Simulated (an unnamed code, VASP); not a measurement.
# Two plane-wave programs on AgCl

File POSCAR:

```
AgCl
1.0
    0.0000000000      2.5512980000      2.9950020000
    2.5512980000      0.0000000000      2.9950020000
    2.5512980000      2.5512980000      0.0000000000
Ag Cl
1 1
Direct
    0.5000000000      0.5000000000      0.5000000000
    0.0000000000      0.0000000000      0.0000000000
```

INCAR.step1

```
PREC = Accurate ; ENCUT = 550
ISMEAR = 0 ; SIGMA = 0.05
LREAL = False ; LASPH = True
NELM = 120 ; NBANDS = 16
GGA = PE ; ALGO = Normal
EDIFF = 1E-5 ; LWAVE = True
LCHARG = False ; GGA_COMPAT = False
```

File INCAR.step2:

```
PREC = Accurate ; ENCUT = 550
EDIFF = 1E-6 ; ISMEAR = 0
SIGMA = 0.05 ; LREAL = False
LASPH = True ; NELM = 120
ALGO = Normal ; ISIF = 2
LWAVE = False ; LCHARG = False
METAGGA = R2SCAN ; LMIXTAU = True
NBANDS = 16 ; ISTART = 1
GGA_COMPAT = False
```

KPOINTS

```
Automatic mesh
0
Gamma
  8 8 8
```

Input for the unnamed code:

```yaml
crystal:
  lattice:
    - [0.0, 2.551298, 2.995002]
    - [2.551298, 0.0, 2.995002]
    - [2.551298, 2.551298, 0.0]
  atoms:
    - { symbol: Ag, position: [0.5, 0.5, 0.5] }
    - { symbol: Cl, position: [0.0, 0.0, 0.0] }
basis:
  ecutwfc: 500
kpoints:
  mp_grid: { grid: [8, 8, 8] }
hamiltonian:
  xc: r2scan
scf:
  occupations: { method: gaussian, width: 0.05 }
output:
  forces: true
  stress: true
  eigenvalues: true
  write_density: true
  write_potential: true
  elf: true
  volumetric_format: npy
```

Change from the starting cell: strain -0.080 along x and y, +0.080 along z, atoms carried along.

Alike in both runs: task single point; functional r2SCAN; k mesh 8 × 8 × 8; occupations gaussian, width 0.05 eV; no spin polarisation.

|  | VASP | unnamed code |
| --- | --- | --- |
| version | VASP 6.6.1 | unnamed code |
| potentials or method | VASP PAW PBE potentials, release 64 (Ag, Cl) | scalar-relativistic, plane waves, PAW |
| plane-wave cutoff (eV) | 550 | 500 |
| valence electrons in the cell | 18 | 26 |

The unnamed code gave:

- gap on the k mesh at the Fermi level (eV): 1.01
- least direct gap on the mesh (eV): 3.70
- pressure (GPa): 9.0
- traceless stress, the component that is largest in VASP (GPa): -7.64

**Question.** Estimate VASP's values.

**Answer.** gap on the k mesh at the Fermi level (eV): 0.96; least direct gap on the mesh (eV): 3.68; pressure (GPa): 8.9; traceless stress, the component that is largest in VASP (GPa): -7.61.

VASP's potentials were made for PBE, not for r2SCAN. VASP's potentials hold 18 valence electrons a cell and the unnamed code's 26, so a difference there can come from the potentials and not from the codes.

Run times:

|  | unnamed code | VASP |
| --- | --- | --- |
| wall time | 7.4 s | not given |
| run on | 1 thread | 1 core |
| processor | Arm Neoverse V1 | Intel Xeon 6975P-C (Granite Rapids) |
| launch command | `dft run input.yaml --threads 1 --pin off --max-ram 2560MiB --backend cpu --events-out ev --progress --plain --runs-dir out` | `mpirun -np 1 vasp_std > vasp.out` |

Each run was timed once on a host shared with other jobs, which can slow it. A run may also have computed things that aren't shown. The unnamed code was a development build.
